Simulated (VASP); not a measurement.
# Li5NbO5 (C2/m) in VASP: further runs

Runs on Li5NbO5. Level: LDA. Tasks: single point.

Everything below comes from runs of VASP 6.6.1. Logs are shortened: lines on timing, memory, paths and dates and some standing lists are left out, and cuts for length are marked.

## 1. The cell of the first run

The structure is monoclinic, space group C2/m (No. 12). The conventional cell has a = 9.285 Å, b = 3.883 Å, c = 5.574 Å, α = 90.00°, β = 108.73°, γ = 90.00°. Within 2.7 Å of Li (site symmetry m) lie 5 O at 1.87 to 2.26 Å and 6 Li at 2.54 to 2.64 Å. Within 3.0 Å of Li (site symmetry m) lie 5 O at 1.97 to 2.15 Å and 8 Li at 2.51 to 2.95 Å and 3 Nb at 2.72 to 2.90 Å. Within 2.4 Å of Li (site symmetry 2/m) lie 4 O at 1.80 to 2.03 Å. Nb (site symmetry 2/m) has 6 O at 1.83 to 1.94 Å within 2.4 Å. Within 2.4 Å of O (site symmetry m) lie 5 Li at 1.80 to 2.01 Å and 1 Nb at 1.83 Å. O (site symmetry m) has 5 Li at 1.87 to 2.03 Å and 1 Nb at 1.92 Å and 1 O at 2.56 Å within 2.6 Å. Within 2.8 Å of O (site symmetry 2/m) lie 2 Nb at 1.94 Å and 4 Li at 2.15 to 2.26 Å and 8 O at 2.66 to 2.73 Å.

## 2. Single point, LDA (atoms shifted along a free coordinate)

Input file INCAR:

```
SYSTEM = Li5NbO5
ALGO = Normal
EDIFF = 1E-6
ENCUT = 750
GGA_COMPAT = .FALSE.
ISIF = 2
ISMEAR = 0
LASPH = .TRUE.
LCHARG = .FALSE.
LREAL = .FALSE.
LWAVE = .FALSE.
NBANDS = 40
NELM = 120
PREC = Accurate
SIGMA = 0.05
```

Input file KPOINTS:

```
k-points
0
G
  6 6 4
  0 0 0
```

Input file POSCAR:

```
Li5NbO5
1.0
    4.6424702133     -1.9413072272      0.0016951997
    4.6424702133      1.9413072272      0.0016951997
   -1.7919024539      0.0000000000      5.2781480157
Li Nb O
5 1 5
Direct
    0.7109411516      0.7109411516      0.3440026628
    0.6906897028      0.6906897028      0.8611561737
    0.0000000000      0.0000000000      0.5000000000
    0.3093102972      0.3093102972      0.1388438263
    0.2890588484      0.2890588484      0.6559973372
    0.0000000000      0.0000000000      0.0000000000
    0.8685316748      0.8685316748      0.1831068590
    0.8410908504      0.8410908504      0.6794328431
    0.5000000000      0.5000000000      0.0000000000
    0.1589091496      0.1589091496      0.3205671569
    0.1314683252      0.1314683252      0.8168931410
```

Potentials or basis: VASP PAW LDA potentials, release 64 (Li_sv, Nb_sv, O).

Command:

```bash
$ cat potpaw_LDA.64/Li_sv/POTCAR potpaw_LDA.64/Nb_sv/POTCAR potpaw_LDA.64/O/POTCAR > POTCAR
$ mpirun -np 1 vasp_std > vasp.out
```

OUTCAR:

```text
SYSTEM = Li5NbO5
   EDIFF = 1E-6
   ENCUT = 750
   ISIF = 2
   ISMEAR = 0
   LASPH = .TRUE.
   LREAL = .FALSE.
   NELM = 120
   PREC = Accurate

 ion  position               nearest neighbor table
   1  0.711  0.711  0.344-   8 1.87   7 1.95  10 1.99  10 1.99   9 2.26   3 2.54   5 2.55   5 2.55
                             4 2.57   4 2.57
   2  0.691  0.691  0.861-   8 1.97   7 2.01  11 2.01  11 2.01   9 2.15   4 2.51   4 2.51   5 2.57
                             5 2.57   6 2.72
   3  0.000  0.000  0.500-   7 1.80  11 1.80  10 2.03   8 2.03   1 2.54   5 2.54   6 2.79   6 2.79

   4  0.309  0.309  0.139-  10 1.97  11 2.01   7 2.01   7 2.01   9 2.15   2 2.51   2 2.51   1 2.57
                             1 2.57   6 2.72
   5  0.289  0.289  0.656-  10 1.87  11 1.95   8 1.99   8 1.99   9 2.26   3 2.54   1 2.55   1 2.55
                             2 2.57   2 2.57
   6  0.000  0.000  0.000-   7 1.83  11 1.83  10 1.92   8 1.92   9 1.94   9 1.94   2 2.72   4 2.72
                             3 2.79   3 2.79
   7  0.869  0.869  0.183-   3 1.80   6 1.83   1 1.95   2 2.01   4 2.01   4 2.01
   8  0.841  0.841  0.679-   1 1.87   6 1.92   2 1.97   5 1.99   5 1.99   3 2.03
   9  0.500  0.500  0.000-   6 1.94   6 1.94   2 2.15   4 2.15   1 2.26   5 2.26
  10  0.159  0.159  0.321-   5 1.87   6 1.92   4 1.97   1 1.99   1 1.99   3 2.03
  11  0.131  0.131  0.817-   3 1.80   6 1.83   5 1.95   4 2.01   2 2.01   2 2.01

  LATTYP: Found a base centered monoclinic cell.
 ALAT       =     9.2849410456
 B/A-ratio  =     0.4181625317
 C/A-ratio  =     0.6003296657
 COS(beta)  =    -0.3211278814

  Lattice vectors:

 A1 = (   4.6424702133,  -1.9413072272,   0.0016951997)
 A2 = (   4.6424702133,   1.9413072272,   0.0016951997)
 A3 = (  -1.7919024539,   0.0000000000,   5.2781480157)

Analysis of symmetry for initial positions (statically):
=====================================================================
 Subroutine PRICEL returns:
 Original cell was already a primitive cell.

 Routine SETGRP: Setting up the symmetry group for a
 base centered monoclinic supercell.

 Subroutine GETGRP returns: Found  4 space group operations
 (whereof  4 operations were pure point group operations)
 out of a pool of  4 trial point group operations.

The static configuration has the point symmetry C_2h.

Analysis of symmetry for dynamics (positions and initial velocities):
=====================================================================
 Subroutine PRICEL returns:
 Original cell was already a primitive cell.

 Routine SETGRP: Setting up the symmetry group for a
 base centered monoclinic supercell.

 Subroutine GETGRP returns: Found  4 space group operations
 (whereof  4 operations were pure point group operations)
[... 135 lines left out ...]
   ISMEAR =     0;   SIGMA  =   0.05  broadening in eV -4-tet -1-fermi 0-gaus
   EFERMI_NEDOS =   21; number of points for ismear=-14 and -15
   IALGO  =     38    algorithm
   IMIX   =      4    mixing-type and parameters
     AMIX     =   0.40;   BMIX     =  1.00
     AMIX_MAG =   1.60;   BMIX_MAG =  1.00
  volume/ion in A,a.u.               =       8.65        58.37
  Fermi-wavevector in a.u.,A,eV,Ry     =   1.388080  2.623091 26.215252  1.926767
  Thomas-Fermi vector in A             =   2.512240
   LORBIT       =      0    0 simple, 1 ext, 2 COOP (PROOUT), +10 PAW based schemes
   GGA     = CA    functional components
   LHFCALC =     F    Hartree Fock is set to
   AEXX    =    0.0000 exact exchange contribution
   IVDW    =     0    specifies the selected vdW correction
   LEPSILON=     F    determine dielectric tensor
   LRPA    =     F    only Hartree local field effects (RPA)
 non-spin polarized calculation
 Gauss-broadening in eV      SIGMA  =   0.05
  energy-cutoff  :      750.00
  volume of cell :       95.15
 maximum number of plane-waves:      4468
 NGX is ok and might be reduce to    48

 number of electron      57.9999999 magnetization

 Free energy of the ion-electron system (eV)
  ---------------------------------------------------
  ext. energy  EPLUGINS =         0.00000000
  ---------------------------------------------------
  free energy    TOTEN  =       -75.49783582 eV

  energy without entropy =      -75.49783582  energy(sigma->0) =      -75.49783582

 E-fermi :   3.6066     XC(G=0): -10.9973

 val. band max:        3.3583462509   @ k =   0.5000   0.0000   0.2500
 cond. band min:       6.8055372496   @ k =   0.0000   0.0000   0.0000
 fundamental gap:      3.4471909987
 Fermi energy:         3.6065962123

 k-point     1 :       0.0000    0.0000    0.0000
  band No.  band energies     occupation
      1     -50.1208      2.00000
      2     -38.8384      2.00000
      3     -38.7719      2.00000
      4     -38.4830      2.00000
      5     -38.1119      2.00000
      6     -38.0582      2.00000
[... 1021 lines left out ...]
     39      14.6130      0.00000
     40      14.9539      0.00000

 [... further k-points ...]

------------------------ aborting loop because EDIFF is reached ----------------------------------------

  FORCE on cell =-STRESS in cart. coord.  units (eV):
  Direction    XX          YY          ZZ          XY          YZ          ZX
  --------------------------------------------------------------------------------------
  -------------------------------------------------------------------------------------
  Total       15.2980790      7.2085191     10.9801314      0.0000000      0.0000000     -3.2530565
  in kB      257.5957474    121.3801991    184.8882565      0.0000000      0.0000000    -54.7763895
  external PRESSURE =     187.9547343 kB  Pullay stress =       0.0000000 kB

 VOLUME and BASIS-vectors are now :
 -----------------------------------------------------------------------------
  energy-cutoff  :      750.00
  volume of cell :       95.15
      direct lattice vectors                 reciprocal lattice vectors
     4.642470213 -1.941307227  0.001695200     0.107687934 -0.257558409  0.036559466
     4.642470213  1.941307227  0.001695200     0.107687934  0.257558409  0.036559466
    -1.791902454  0.000000000  5.278148016    -0.000069173  0.000000000  0.189436910

 POSITION                                       TOTAL-FORCE (eV/Angst)
 -----------------------------------------------------------------------------------
      5.98463      0.00000      1.81811         0.006104     -0.000000      0.016430
      4.86990      0.00000      4.54765        -0.170121     -0.000000     -0.155250
     -0.89595      0.00000      2.63907         0.000000      0.000000      0.000000
      2.62313      0.00000      0.73389         0.170121     -0.000000      0.155250
      1.50841      0.00000      3.46343        -0.006104     -0.000000     -0.016430
      0.00000      0.00000      0.00000         0.000000      0.000000      0.000000
      7.73616      0.00000      0.96941        -4.725394     -0.000000      1.212341
      6.59200      0.00000      3.58900        -1.230840     -0.000000     -1.062158
      4.64247      0.00000      0.00170         0.000000     -0.000000      0.000000
      0.90104      0.00000      1.69254         1.230840     -0.000000      1.062158
     -0.24312      0.00000      4.31213         4.725394     -0.000000     -1.212341
 -----------------------------------------------------------------------------------
    total drift:                               -0.000000      0.000000      0.000000

  FREE ENERGIE OF THE ION-ELECTRON SYSTEM (eV)
  ---------------------------------------------------
  free  energy   TOTEN  =       -75.4978358238 eV

  energy  without entropy=      -75.4978358238  energy(sigma->0) =      -75.49783582
```

OSZICAR:

```text
N       E                     dE             d eps       ncg     rms          rms(c)
DAV:   1     0.719341549570E+03    0.71934E+03   -0.35945E+04  3760   0.206E+03
DAV:   2    -0.964976888321E+01   -0.72899E+03   -0.69238E+03  4280   0.589E+02
DAV:   3    -0.805711187493E+02   -0.70921E+02   -0.70130E+02  5760   0.167E+02
DAV:   4    -0.881944731463E+02   -0.76234E+01   -0.75631E+01  6712   0.460E+01
DAV:   5    -0.888585938411E+02   -0.66412E+00   -0.66386E+00  5520   0.110E+01    0.242E+01
DAV:   6    -0.755906435371E+02    0.13268E+02   -0.48410E+01  5928   0.454E+01    0.758E+00
DAV:   7    -0.756352494899E+02   -0.44606E-01   -0.48844E+00  6416   0.108E+01    0.537E+00
DAV:   8    -0.755052383173E+02    0.13001E+00   -0.60399E-01  5224   0.462E+00    0.112E+00
DAV:   9    -0.754970766037E+02    0.81617E-02   -0.89977E-02  6552   0.163E+00    0.473E-01
DAV:  10    -0.754971769585E+02   -0.10035E-03   -0.11821E-02  5856   0.746E-01    0.225E-01
DAV:  11    -0.754976886965E+02   -0.51174E-03   -0.18348E-03  5184   0.272E-01    0.765E-02
DAV:  12    -0.754978345850E+02   -0.14589E-03   -0.57630E-04  6024   0.170E-01    0.492E-02
DAV:  13    -0.754978385197E+02   -0.39347E-05   -0.56357E-05  5112   0.457E-02    0.243E-02
DAV:  14    -0.754978356564E+02    0.28633E-05   -0.23678E-05  5616   0.345E-02    0.774E-03
DAV:  15    -0.754978358238E+02   -0.16738E-06   -0.37632E-06  4408   0.128E-02
   1 F= -.75497836E+02 E0= -.75497836E+02  d E =-.208930E-13
```

stdout:

```text
POSCAR found type information on POSCAR LiNbO
 POSCAR found :  3 types and      11 ions
 scaLAPACK will be used
 LDA part: xc-table for (Slater(with rela. corr.)+CA(PZ))
 , standard interpolation
 POSCAR, INCAR and KPOINTS ok, starting setup
 FFT: planning ... GRIDC
 FFT: planning ... GRID_SOFT
 FFT: planning ... GRID
 WAVECAR not read
 entering main loop
```

Run time: 13 min. Hardware: 1 thread of Oxide Virtual Turin-like, shared host; peak memory 0.4 GiB.

Results:

```
Free energy            : -75.4978 eV
Pressure               : 18.8 GPa
Largest force          : 4.878 eV/Å
Band gap on the k mesh : 3.45 eV (least direct gap 3.47 eV)
```

Forces in eV/Å, atoms in the order of the input:
```
Li   0.006  0.000  0.016
Li  -0.170  0.000 -0.155
Li   0.000  0.000  0.000
Li   0.170  0.000  0.155
Li  -0.006  0.000 -0.016
Nb   0.000  0.000  0.000
O   -4.725  0.000  1.212
O   -1.231  0.000 -1.062
O    0.000  0.000  0.000
O    1.231  0.000  1.062
O    4.725  0.000 -1.212
```

Levels at points of the mesh, in eV from the valence-band top:
| k point | band 27 | band 28 | band 29 | band 30 | band 31 | band 32 |
| --- | --- | --- | --- | --- | --- | --- |
| (0.00, 0.00, 0.00) | -0.34 | -0.09 | -0.02 | 3.45 | 4.35 | 4.79 |
| (0.50, 0.00, 0.00) | -0.42 | -0.21 | -0.17 | 4.94 | 4.98 | 5.55 |
| (0.50, 0.50, 0.00) | -1.04 | -0.57 | -0.41 | 3.96 | 3.97 | 4.16 |
| (0.00, 0.00, 0.50) | -0.99 | -0.77 | -0.31 | 4.01 | 4.33 | 5.30 |
| (0.50, 0.00, 0.50) | -0.56 | -0.46 | -0.26 | 4.81 | 5.47 | 5.74 |
| (0.50, 0.50, 0.50) | -0.68 | -0.52 | -0.12 | 3.57 | 4.08 | 5.16 |

Caveat: the cell differs from its parent crystal (atoms shifted along a free coordinate); the stress differs along the axes, from 12 to 26 GPa; forces of over 1 eV/Å act on the atoms, so gaps and moduli don't describe the material at rest. A k mesh can miss the band edges.

## 3. Single point, LDA (atoms shifted along a free coordinate)

Input file INCAR:

```
SYSTEM = Li5NbO5
ALGO = Normal ; EDIFF = 1E-6
ENCUT = 750 ; GGA_COMPAT = .FALSE.
ISIF = 2 ; ISMEAR = 0
LASPH = .TRUE. ; LCHARG = .FALSE.
LREAL = .FALSE. ; LWAVE = .FALSE.
NBANDS = 40 ; NELM = 120
PREC = Accurate ; SIGMA = 0.05
```

KPOINTS is that of step 2.

Changes to POSCAR since step 2:

```diff
@@ -14,3 +14,3 @@
     0.0000000000      0.0000000000      0.0000000000
-    0.8685316748      0.8685316748      0.1831068590
+    0.8351577270      0.8351577270      0.1652544926
     0.8410908504      0.8410908504      0.6794328431
@@ -18,2 +18,2 @@
     0.1589091496      0.1589091496      0.3205671569
-    0.1314683252      0.1314683252      0.8168931410
+    0.1648422730      0.1648422730      0.8347455074
```

Potentials or basis: VASP PAW LDA potentials, release 64 (Li_sv, Nb_sv, O).

Command:

```bash
$ cat potpaw_LDA.64/Li_sv/POTCAR potpaw_LDA.64/Nb_sv/POTCAR potpaw_LDA.64/O/POTCAR > POTCAR
$ mpirun -np 1 vasp_std > vasp.out
```

Wall time 12 min (1 thread of Oxide Virtual Turin-like, shared host); peak memory 0.39 GiB.

The run converged. Its results:

```yaml
Free_energy: -75.9270 eV
Pressure: 8.4 GPa
Largest_force: 2.330 eV/Å
Band_gap_on_the_k_mesh: 2.88 eV (least direct gap 2.90 eV)
```

Forces in eV/Å, atoms in the order of the input:
```
Li  -0.451  0.000  0.146
Li  -0.102  0.000 -0.262
Li   0.000  0.000  0.000
Li   0.102  0.000  0.262
Li   0.451  0.000 -0.146
Nb   0.000  0.000  0.000
O    2.297  0.000  0.391
O    0.203  0.000 -0.757
O    0.000  0.000  0.000
O   -0.203  0.000  0.757
O   -2.297  0.000 -0.391
```

Stress tensor (GPa, compression positive):
```
 2.54  0.00  2.72
 0.00 11.08  0.00
 2.72  0.00 11.61
```

Levels at points of the mesh, in eV from the valence-band top:
```tsv
k point	band 25	band 26	band 27	band 28	band 29	band 30	band 31	band 32	band 33	band 34
(0.00, 0.00, 0.00)	-1.07	-0.66	-0.63	-0.22	-0.05	3.12	3.27	4.35	4.70	7.11
(0.50, 0.00, 0.00)	-0.75	-0.53	-0.41	-0.34	-0.25	4.16	4.64	5.11	5.37	8.46
(0.50, 0.50, 0.00)	-1.44	-1.36	-1.22	-0.70	-0.01	2.89	3.53	3.83	5.38	7.11
(0.00, 0.00, 0.50)	-1.68	-1.44	-0.91	-0.60	-0.26	3.17	3.80	4.52	5.43	7.16
(0.50, 0.00, 0.50)	-1.19	-0.80	-0.59	-0.49	-0.41	4.47	5.00	5.23	5.56	8.74
(0.50, 0.50, 0.50)	-1.39	-0.82	-0.81	-0.68	-0.35	2.88	3.38	4.45	6.07	7.05
```

Caveat: the cell differs from its parent crystal (atoms shifted along a free coordinate); the stress differs along the axes, from 3 to 12 GPa; forces of over 1 eV/Å act on the atoms, so gaps and moduli don't describe the material at rest. A k mesh can miss the band edges.

## 4. Single point, LDA (atoms shifted along a free coordinate)

Input file INCAR:

```
SYSTEM = Li5NbO5
PREC = Accurate ; ENCUT = 750
EDIFF = 1E-6 ; ISMEAR = 0
SIGMA = 0.05 ; LREAL = .FALSE.
LASPH = .TRUE. ; NELM = 120
ALGO = Normal ; ISIF = 2
LWAVE = .FALSE. ; LCHARG = .FALSE.
GGA = CA ; NBANDS = 40
GGA_COMPAT = .FALSE.
```

Input file KPOINTS:

```
Automatic mesh
0
G
  6 6 4
  0 0 0
```

Changes to POSCAR since step 3:

```diff
@@ -14,3 +14,3 @@
     0.0000000000      0.0000000000      0.0000000000
-    0.8351577270      0.8351577270      0.1652544926
+    0.8618568852      0.8618568852      0.1795363857
     0.8410908504      0.8410908504      0.6794328431
@@ -18,2 +18,2 @@
     0.1589091496      0.1589091496      0.3205671569
-    0.1648422730      0.1648422730      0.8347455074
+    0.1381431148      0.1381431148      0.8204636143
```

Command:

```bash
$ cat potpaw_LDA.64/Li_sv/POTCAR potpaw_LDA.64/Nb_sv/POTCAR potpaw_LDA.64/O/POTCAR > POTCAR
$ mpirun -np 1 vasp_std > vasp.out
```

Run time: 13 min. Hardware: 1 thread of Oxide Virtual Turin-like, shared host; peak memory 0.39 GiB.

The run converged. Its results:

- Free energy: -75.8922 eV
- Pressure: 15.6 GPa
- Largest force: 3.183 eV/Å
- Band gap on the k mesh: 3.43 eV

Forces in eV/Å, atoms in the order of the input:
```
Li  -0.033  0.000 -0.001
Li  -0.128  0.000 -0.117
Li   0.000  0.000  0.000
Li   0.128  0.000  0.117
Li   0.033  0.000  0.001
Nb   0.000  0.000  0.000
O   -3.075  0.000  0.821
O   -0.900  0.000 -0.994
O    0.000  0.000  0.000
O    0.900  0.000  0.994
O    3.075  0.000 -0.821
```

Stress tensor (GPa, compression positive):
```
19.82  0.00 -2.85
 0.00 11.71  0.00
-2.85  0.00 15.39
```

Levels at points of the mesh, in eV from the valence-band top:
```
           k point  band 25  band 26  band 27  band 28  band 29  band 30  band 31  band 32  band 33  band 34
(0.00, 0.00, 0.00)    -1.47    -0.61    -0.37    -0.10     0.00     3.43     4.13     4.80     5.15     7.68
(0.50, 0.00, 0.00)    -0.81    -0.45    -0.39    -0.19    -0.16     4.84     4.93     5.52     5.86     9.13
(0.50, 0.50, 0.00)    -1.45    -1.29    -1.07    -0.58    -0.31     3.80     3.91     4.10     5.93     7.79
(0.00, 0.00, 0.50)    -1.41    -1.27    -0.99    -0.74    -0.30     3.96     4.17     5.20     5.76     7.59
(0.50, 0.00, 0.50)    -1.09    -0.89    -0.55    -0.46    -0.25     4.81     5.40     5.71     6.17     8.95
(0.50, 0.50, 0.50)    -1.19    -0.91    -0.68    -0.54    -0.13     3.54     3.89     5.08     6.29     7.51
```

Caveat: the cell differs from its parent crystal (atoms shifted along a free coordinate); the stress differs along the axes, from 12 to 20 GPa; forces of over 1 eV/Å act on the atoms, so gaps and moduli don't describe the material at rest.

## 5. Single point, LDA (atoms shifted along a free coordinate)

Input file INCAR:

```
PREC = Accurate
ENCUT = 750
EDIFF = 1E-6
ISMEAR = 0
SIGMA = 0.05
LREAL = False
LASPH = True
NELM = 120
ALGO = Normal
ISIF = 2
LWAVE = False
LCHARG = False
GGA = CA
NBANDS = 40
GGA_COMPAT = False
```

Input file KPOINTS:

```
Automatic mesh
0
Gamma
  6 6 4
```

Input file POSCAR:

```
Li5NbO5
1.0
    4.7204074502     -1.9738976616      0.0017236585
    4.7204074502      1.9738976616      0.0017236585
   -1.8219846988      0.0000000000      5.3667569358
Li Nb O
5 1 5
Direct
    0.7109411516      0.7109411516      0.3440026628
    0.6906897028      0.6906897028      0.8611561737
    0.0000000000      0.0000000000      0.5000000000
    0.3093102972      0.3093102972      0.1388438263
    0.2890588484      0.2890588484      0.6559973372
    0.0000000000      0.0000000000      0.0000000000
    0.8585194905      0.8585194905      0.1777511491
    0.8410908504      0.8410908504      0.6794328431
    0.5000000000      0.5000000000      0.0000000000
    0.1589091496      0.1589091496      0.3205671569
    0.1414805095      0.1414805095      0.8222488509
```

Command:

```bash
$ cat potpaw_LDA.64/Li_sv/POTCAR potpaw_LDA.64/Nb_sv/POTCAR potpaw_LDA.64/O/POTCAR > POTCAR
$ mpirun -np 1 vasp_std > vasp.out
```

Wall time 9.6 min (1 thread of Oxide Virtual Turin-like, shared host); peak memory 0.42 GiB.

The run converged. Its results:

```yaml
Free_energy: -76.3183 eV
Pressure: 4.5 GPa
Largest_force: 1.497 eV/Å
Band_gap_on_the_k_mesh: 3.26 eV (least direct gap 3.30 eV)
```

Forces on the atoms (eV/Å):
```
Li   0.022  0.000  0.005
Li  -0.053  0.000 -0.045
Li   0.000  0.000  0.000
Li   0.053  0.000  0.045
Li  -0.022  0.000 -0.005
Nb   0.000  0.000  0.000
O   -1.475  0.000  0.256
O   -0.389  0.000 -0.279
O    0.000  0.000  0.000
O    0.389  0.000  0.279
O    1.475  0.000 -0.256
```

Stress tensor (GPa, compression positive):
```
 6.89  0.00 -1.37
 0.00  2.57  0.00
-1.37  0.00  4.04
```

Levels at points of the mesh, in eV from the valence-band top:
```csv
k point,band 27,band 28,band 29,band 30,band 31,band 32
"(0.00, 0.00, 0.00)",-0.33,-0.11,-0.03,3.26,3.82,4.60
"(0.50, 0.00, 0.00)",-0.38,-0.15,-0.14,4.51,4.92,5.18
"(0.50, 0.50, 0.00)",-1.14,-0.59,-0.22,3.53,3.75,3.86
"(0.00, 0.00, 0.50)",-0.95,-0.71,-0.27,3.70,3.90,4.85
"(0.50, 0.00, 0.50)",-0.52,-0.42,-0.22,4.64,5.11,5.35
"(0.50, 0.50, 0.50)",-0.63,-0.57,-0.18,3.35,3.61,4.76
```

Caveat: the cell differs from its parent crystal (atoms shifted along a free coordinate); the cell stands under pressure; forces of over 1 eV/Å act on the atoms, so gaps and moduli don't describe the material at rest. A k mesh can miss the band edges.

(Continued in part 2 of 2.)
